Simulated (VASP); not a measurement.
# NaTlS2 (R3m) in VASP: a series of runs

NaTlS2 is run at these levels: r2SCAN, PBE; tasks: single point.

All numbers are computed with VASP 6.6.1; they aren't measurements. Logs are shortened: lines on timing, memory, paths and dates and some standing lists are left out, and cuts for length are marked.

**1. The cell of the first run**

Symmetry: R3m, No. 160, trigonal system. The conventional cell has a = 4.219 Å, b = 4.219 Å, c = 23.432 Å, α = 90.00°, β = 90.00°, γ = 120.00°. Within 3.5 Å of Na (site symmetry 3m) lie 4 S at 2.67 to 3.13 Å. Tl (site symmetry 3m) has 4 S at 2.40 to 2.71 Å within 3.2 Å. Within 3.2 Å of S (site symmetry 3m) lie 1 Tl at 2.40 Å and 3 Na at 2.67 Å. Within 3.6 Å of S (site symmetry 3m) lie 3 Tl at 2.71 Å and 1 Na at 3.13 Å.

**2. Single point, r2SCAN (uniaxial z strain +6.0%)**

POSCAR

```
NaTlS2
1.0
    2.1096216242      1.2179906126      7.8105627415
   -2.1096216242      1.2179906126      7.8105627415
    0.0000000000     -2.4359812252      7.8105627415
Na Tl S
1 1 2
Direct
    1.0052141100      0.0052141100      0.0052141100
    0.4879204043      0.4879204043      0.4879204043
    0.3852830758      0.3852830758      0.3852830758
    0.8715824099      0.8715824099      0.8715824099
```

INCAR.step1

```
PREC = Accurate
ENCUT = 520
ISMEAR = -1
SIGMA = 0.02
LREAL = False
LASPH = True
NELM = 100
NBANDS = 24
GGA = PE
ALGO = Normal
EDIFF = 1E-4
LWAVE = True
LCHARG = False
```

INCAR.step2

```
PREC = Accurate
ENCUT = 520
EDIFF = 1E-6
ISMEAR = -1
SIGMA = 0.02
LREAL = False
LASPH = True
NELM = 100
ALGO = Normal
ISIF = 2
LWAVE = False
LCHARG = True
METAGGA = R2SCAN
LMIXTAU = True
LELF = True
LVHAR = True
NBANDS = 24
ISTART = 1
```

KPOINTS

```
regular mesh
0
Gamma
  8 8 8
```

Potentials or basis: VASP PAW PBE potentials, release 64 (Na_pv, Tl_d, S).

On the command line:

```
> cat potpaw_PBE.64/Na_pv/POTCAR potpaw_PBE.64/Tl_d/POTCAR potpaw_PBE.64/S/POTCAR > POTCAR
> cp INCAR.step1 INCAR
> mpirun -np 1 vasp_std > vasp.out
> cp INCAR.step2 INCAR
> mpirun -np 1 vasp_std > vasp.out
```

OUTCAR:

```text
PREC = Accurate
   ENCUT = 520
   EDIFF = 1E-6
   ISMEAR = -1
   LREAL = False
   LASPH = True
   NELM = 100
   ISIF = 2
   METAGGA = R2SCAN
   ISTART = 1

 ion  position               nearest neighbor table
   1  0.005  0.005  0.005-   3 2.67   3 2.67   3 2.67
   2  0.488  0.488  0.488-   3 2.40   4 2.71   4 2.71   4 2.71
   3  0.385  0.385  0.385-   2 2.40   1 2.67   1 2.67   1 2.67
   4  0.872  0.872  0.872-   2 2.71   2 2.71   2 2.71

  LATTYP: Found a trigonal (rhomboedric) cell.
 ALAT       =     8.1816193305
 COS(alpha) =     0.8670278795

  Lattice vectors:

 A1 = (   2.1096216242,   1.2179906126,   7.8105627415)
 A2 = (  -2.1096216242,   1.2179906126,   7.8105627415)
 A3 = (   0.0000000000,  -2.4359812252,   7.8105627415)

Analysis of symmetry for initial positions (statically):
=====================================================================
 Subroutine PRICEL returns:
 Original cell was already a primitive cell.

 Routine SETGRP: Setting up the symmetry group for a
 trigonal (rhombohedral) supercell.

 Subroutine GETGRP returns: Found  6 space group operations
 (whereof  6 operations were pure point group operations)
 out of a pool of 12 trial point group operations.

The static configuration has the point symmetry C_3v.

Analysis of symmetry for dynamics (positions and initial velocities):
=====================================================================
 Subroutine PRICEL returns:
 Original cell was already a primitive cell.

 Routine SETGRP: Setting up the symmetry group for a
 trigonal (rhombohedral) supercell.

 Subroutine GETGRP returns: Found  6 space group operations
 (whereof  6 operations were pure point group operations)
 out of a pool of 12 trial point group operations.

The dynamic configuration has the point symmetry C_3v.

 Subroutine INISYM returns: Found  6 space group operations
 (whereof  6 operations are pure point group operations),
 and found     1 'primitive' translations

----------------------------------------------------------------------------------------

                                     Primitive cell

  volume of cell :     120.4154

  direct lattice vectors                    reciprocal lattice vectors
     2.109621624  1.217990613  7.810562742     0.237009326  0.136837398  0.042677249
    -2.109621624  1.217990613  7.810562742    -0.237009326  0.136837398  0.042677249
     0.000000000 -2.435981225  7.810562742     0.000000000 -0.273674797  0.042677249

  length of vectors
     8.181619330  8.181619330  8.181619330     0.276982386  0.276982386  0.276982386

  position of ions in fractional coordinates (direct lattice)
     0.005214110  0.005214110  0.005214110
     0.487920404  0.487920404  0.487920404
     0.385283076  0.385283076  0.385283076
     0.871582410  0.871582410  0.871582410

  ion indices of the primitive-cell ions
   primitive index   ion index
                 1           1
                 2           2
                 3           3
                 4           4

----------------------------------------------------------------------------------------

 KPOINTS: regular mesh

Automatic generation of k-mesh.
 Grid dimensions read from file:
 generate k-points for:    8    8    8

 Generating k-lattice:

  Cartesian coordinates                     Fractional coordinates (reciprocal lattice)
     0.029626166  0.017104675  0.005334656     0.125000000  0.000000000  0.000000000
    -0.029626166  0.017104675  0.005334656     0.000000000  0.125000000  0.000000000
     0.000000000 -0.034209350  0.005334656     0.000000000  0.000000000  0.125000000

  Length of vectors
     0.034622798  0.034622798  0.034622798

  Shift w.r.t. Gamma in fractional coordinates (k-lattice)
     0.000000000  0.000000000  0.000000000

 Subroutine IBZKPT returns following result:
 ===========================================

 Found     65 irreducible k-points:

 Following reciprocal coordinates:
            Coordinates               Weight
  0.000000  0.000000  0.000000      1.000000
  0.125000  0.000000  0.000000      6.000000
  0.250000  0.000000  0.000000      6.000000
  0.375000  0.000000  0.000000      6.000000
  0.500000  0.000000  0.000000      3.000000
  0.125000  0.125000  0.000000      6.000000
[... 16 lines left out ...]
  0.250000  0.125000  0.125000      6.000000
  0.375000  0.125000  0.125000      6.000000
 [... further k-points ...]
   k-points           NKPTS =     65   k-points in BZ     NKDIM =     65   number of bands    NBANDS=     24
   number of dos      NEDOS =    301   number of ions     NIONS =      4
   total plane-waves  NPLWV = 262144
   dimension x,y,z NGX =    64 NGY =   64 NGZ =   64
   dimension x,y,z NGXF=   128 NGYF=  128 NGZF=  128
   ions per type =               1   1   2
   NGX,Y,Z   is equivalent  to a cutoff of  13.00, 13.00, 13.00 a.u.
   NGXF,Y,Z  is equivalent  to a cutoff of  26.01, 26.01, 26.01 a.u.
 SYSTEM =  unknown system
   PREC   = accura    normal or accurate (medium, high low for compatibility)
   ISTART =      1    job   : 0-new  1-cont  2-samecut
   ICHARG =      0    charge: 1-file 2-atom 10-const
   ISPIN  =      1    spin polarized calculation?
   LNONCOLLINEAR =      F non collinear calculations
   LSORBIT =      F    spin-orbit coupling
   LASPH  =      T    aspherical Exc in radial PAW
   ENCUT  =  520.0 eV  38.22 Ry    6.18 a.u.  15.21 15.21 15.21*2*pi/ulx,y,z
   NELM   =    100;   NELMIN=  2; NELMDL=  0     # of ELM steps
   EDIFF  = 0.1E-05   stopping-criterion for ELM
   LREAL  =      F    real-space projection
   EDIFFG = 0.1E-04   stopping-criterion for IOM
   NSW    =      0    number of steps for IOM
   IBRION =     -1    ionic relax: 0-MD 1-quasi-New 2-CG
   NFREE  =      0    steps in history (QN), initial steepest desc. (CG)
   ISIF   =      2    stress and relaxation
   ISYM   =      2    0-nonsym 1-usesym 2-fastsym
   POTIM  = 0.5000    time-step for ionic-motion
   TEBEG  =    0.0;   TEEND  =   0.0 temperature during run
   PSTRESS=    0.0 pullay stress
   NELECT =      32.0000    total number of electrons
   NUPDOWN=      -1.0000    fix difference up-down
   EMIN   =  10.00;   EMAX   =-10.00  energy-range for DOS
   EFERMI =   0.00;   METHOD = LEGACY
   ISMEAR =    -1;   SIGMA  =   0.02  broadening in eV -4-tet -1-fermi 0-gaus
   EFERMI_NEDOS =   21; number of points for ismear=-14 and -15
   IALGO  =     38    algorithm
   IMIX   =      4    mixing-type and parameters
     AMIX     =   0.40;   BMIX     =  1.00
     AMIX_MAG =   1.60;   BMIX_MAG =  1.00
  volume/ion in A,a.u.               =      30.10       203.15
  Fermi-wavevector in a.u.,A,eV,Ry     =   1.052521  1.988976 15.072542  1.107801
  Thomas-Fermi vector in A             =   2.187607
   LORBIT       =      0    0 simple, 1 ext, 2 COOP (PROOUT), +10 PAW based schemes
   METAGGA = R2SCAN    functional components
   LHFCALC =     F    Hartree Fock is set to
   AEXX    =    0.0000 exact exchange contribution
   IVDW    =     0    specifies the selected vdW correction
   LEPSILON=     F    determine dielectric tensor
   LRPA    =     F    only Hartree local field effects (RPA)
 non-spin polarized calculation
  energy-cutoff  :      520.00
  volume of cell :      120.42
 maximum number of plane-waves:      3266
 NGX is ok and might be reduce to    64
   NGX = 31   NGY = 31   NGZ = 31

 number of electron      32.0000006 magnetization

 Free energy of the ion-electron system (eV)
  ---------------------------------------------------
  ext. energy  EPLUGINS =         0.00000000
  ---------------------------------------------------
  free energy    TOTEN  =       -75.02974886 eV

  energy without entropy =      -75.02920820  energy(sigma->0) =      -75.02947853

 E-fermi :   1.1749     XC(G=0):  -8.2444

 val. band max:        1.1240073136   @ k =   0.0000   0.0000   0.0000
 cond. band min:       1.2062809427   @ k =   0.1250   0.1250   0.1250
 fundamental gap:      0.0822736291
 Fermi energy:         1.1749307249

 k-point     1 :       0.0000    0.0000    0.0000
  band No.  band energies     occupation
      1     -22.0693      2.00000
      2     -22.0647      2.00000
      3     -22.0647      2.00000
      4     -12.0250      2.00000
      5     -11.4284      2.00000
      6     -10.3870      2.00000
[... 16 lines left out ...]
     23      10.6158      0.00000
     24      10.6159      0.00000

 k-point     2 :       0.1250    0.0000    0.0000
  band No.  band energies     occupation
      1     -22.0693      2.00000
      2     -22.0662      2.00000
      3     -22.0651      2.00000
      4     -12.0099      2.00000
      5     -11.4140      2.00000
      6     -10.3740      2.00000
[... 16 lines left out ...]
     23      10.1305      0.00000
     24      10.7210      0.00000

 k-point     3 :       0.2500    0.0000    0.0000
  band No.  band energies     occupation
      1     -22.0716      2.00000
      2     -22.0676      2.00000
      3     -22.0660      2.00000
      4     -11.9828      2.00000
      5     -11.3792      2.00000
      6     -10.3478      2.00000
[... 16 lines left out ...]
     23       9.4034      0.00000
     24      10.3163      0.00000

 k-point     4 :       0.3750    0.0000    0.0000
  band No.  band energies     occupation
      1     -22.0757      2.00000
      2     -22.0673      2.00000
      3     -22.0669      2.00000
      4     -11.9673      2.00000
      5     -11.3445      2.00000
      6     -10.3306      2.00000
[... 16 lines left out ...]
     23       9.2182      0.00000
     24      10.1698      0.00000

 k-point     5 :       0.5000    0.0000    0.0000
  band No.  band energies     occupation
      1     -22.0774      2.00000
      2     -22.0673      2.00000
      3     -22.0671      2.00000
      4     -11.9638      2.00000
      5     -11.3303      2.00000
      6     -10.3261      2.00000
[... 451 lines left out ...]
 k-point    22 :       0.1250    0.1250    0.1250
  band No.  band energies     occupation
      1     -22.0693      2.00000
      2     -22.0647      2.00000
      3     -22.0647      2.00000
      4     -12.0242      2.00000
      5     -11.4277      2.00000
      6     -10.3870      2.00000
[... 16 lines left out ...]
     23      10.6463      0.00000
     24      10.6463      0.00000

 k-point    23 :       0.2500    0.1250    0.1250
  band No.  band energies     occupation
      1     -22.0693      2.00000
      2     -22.0662      2.00000
      3     -22.0651      2.00000
      4     -12.0089      2.00000
      5     -11.4131      2.00000
      6     -10.3740      2.00000
[... 16 lines left out ...]
     23      10.1195      0.00000
     24      10.7401      0.00000

 k-point    24 :       0.3750    0.1250    0.1250
  band No.  band energies     occupation
      1     -22.0716      2.00000
      2     -22.0676      2.00000
      3     -22.0660      2.00000
      4     -11.9821      2.00000
      5     -11.3782      2.00000
      6     -10.3478      2.00000
[... 16 lines left out ...]
     23       9.1980      0.00000
     24      10.1662      0.00000

 [... further k-points ...]

------------------------ aborting loop because EDIFF is reached ----------------------------------------

  FORCE on cell =-STRESS in cart. coord.  units (eV):
  Direction    XX          YY          ZZ          XY          YZ          ZX
  --------------------------------------------------------------------------------------
  -------------------------------------------------------------------------------------
  Total       -0.6237772     -0.6237772     -1.8008277     -0.0000000      0.0000000      0.0000000
  in kB       -8.2996160     -8.2996160    -23.9607639     -0.0000000      0.0000000      0.0000000
  external PRESSURE =     -13.5199986 kB  Pullay stress =       0.0000000 kB

 VOLUME and BASIS-vectors are now :
 -----------------------------------------------------------------------------
  energy-cutoff  :      520.00
  volume of cell :      120.42
      direct lattice vectors                 reciprocal lattice vectors
     2.109621624  1.217990613  7.810562742     0.237009326  0.136837398  0.042677249
    -2.109621624  1.217990613  7.810562742    -0.237009326  0.136837398  0.042677249
     0.000000000 -2.435981225  7.810562742     0.000000000 -0.273674797  0.042677249

 POSITION                                       TOTAL-FORCE (eV/Angst)
 -----------------------------------------------------------------------------------
      0.00000      0.00000      0.12218         0.000000      0.000000      0.011713
      0.00000      0.00000     11.43280         0.000000     -0.000000     -0.049767
      0.00000      0.00000      9.02783         0.000000      0.000000      0.021197
      0.00000      0.00000     20.42265         0.000000      0.000000      0.016856
 -----------------------------------------------------------------------------------
    total drift:                                0.000000     -0.000000      0.002318

  FREE ENERGIE OF THE ION-ELECTRON SYSTEM (eV)
  ---------------------------------------------------
  free  energy   TOTEN  =       -75.0297488625 eV

  energy  without entropy=      -75.0292081985  energy(sigma->0) =      -75.02947853
```

It took 62 min on 1 thread of Intel Xeon Platinum 8259CL at 2.50GHz (Skylake/Cascade Lake), shared host; peak memory 0.74 GiB.

Results:

```
Free energy            : -75.0297 eV
Pressure               : -1.4 GPa
Largest force          : 0.050 eV/Å
Band gap on the k mesh : zero (filled and empty bands touch)
```

Forces on the atoms (eV/Å):
```
Na   0.000  0.000  0.012
Tl   0.000  0.000 -0.050
S    0.000  0.000  0.021
S    0.000  0.000  0.017
```

Stress tensor (GPa, compression positive):
```
-0.83  0.00  0.00
 0.00 -0.83  0.00
 0.00  0.00 -2.40
```

Caveat: the cell differs from its parent crystal (uniaxial z strain +6.0%); the PAW data sets were made with another functional, which shifts forces and pressure a little; spin-orbit coupling is left out, which moves the levels of the heavy elements.

**3. Single point, PBE (uniaxial z strain +6.0%)**

INCAR

```
SYSTEM = NaTlS2
PREC = Accurate
ENCUT = 520
EDIFF = 1E-6
ISMEAR = -1
SIGMA = 0.02
LREAL = .FALSE.
LASPH = .TRUE.
NELM = 100
ALGO = Normal
ISIF = 2
LWAVE = .FALSE.
LCHARG = .FALSE.
GGA = PE
NBANDS = 24
```

KPOINTS

```
Automatic mesh
0
G
  8 8 8
  0 0 0
```

POSCAR is that of step 2.

Potentials or basis: VASP PAW PBE potentials, release 64 (Na_pv, Tl_d, S).

On the command line:

```
> cat potpaw_PBE.64/Na_pv/POTCAR potpaw_PBE.64/Tl_d/POTCAR potpaw_PBE.64/S/POTCAR > POTCAR
> mpirun -np 1 vasp_std > vasp.out
```

Run time: 9.4 min. Hardware: 1 thread of Intel Xeon Platinum 8259CL at 2.50GHz (Skylake/Cascade Lake), shared host; peak memory 0.65 GiB.

Results (log left out):

- Free energy: -13.5698 eV
- Pressure: -0.1 GPa
- Largest force: 0.188 eV/Å
- Band gap on the k mesh: zero (filled and empty bands touch)

Forces on the atoms (eV/Å):
```
Na   0.000  0.000 -0.008
Tl   0.000  0.000  0.081
S    0.000  0.000 -0.188
S    0.000  0.000  0.114
```

Stress tensor (GPa, compression positive):
```
 0.34  0.00  0.00
 0.00  0.34  0.00
 0.00  0.00 -0.92
```

Levels at points of the mesh, in eV from the Fermi level:
```tsv
k point	band 13	band 14	band 15	band 16	band 17	band 18	band 19	band 20
(0.00, 0.00, 0.00)	-1.44	-1.17	-0.28	-0.03	-0.03	3.94	5.27	5.27
(0.50, 0.00, 0.00)	-2.18	-1.98	-1.49	-0.31	1.51	3.74	5.49	5.98
(0.50, 0.50, 0.00)	-2.19	-1.86	-1.22	-0.28	1.12	3.19	5.60	5.96
(0.50, 0.50, 0.50)	-1.44	-1.44	-0.05	-0.05	0.30	3.98	5.35	5.35
```

Caveat: the cell differs from its parent crystal (uniaxial z strain +6.0%); spin-orbit coupling is left out, which moves the levels of the heavy elements.
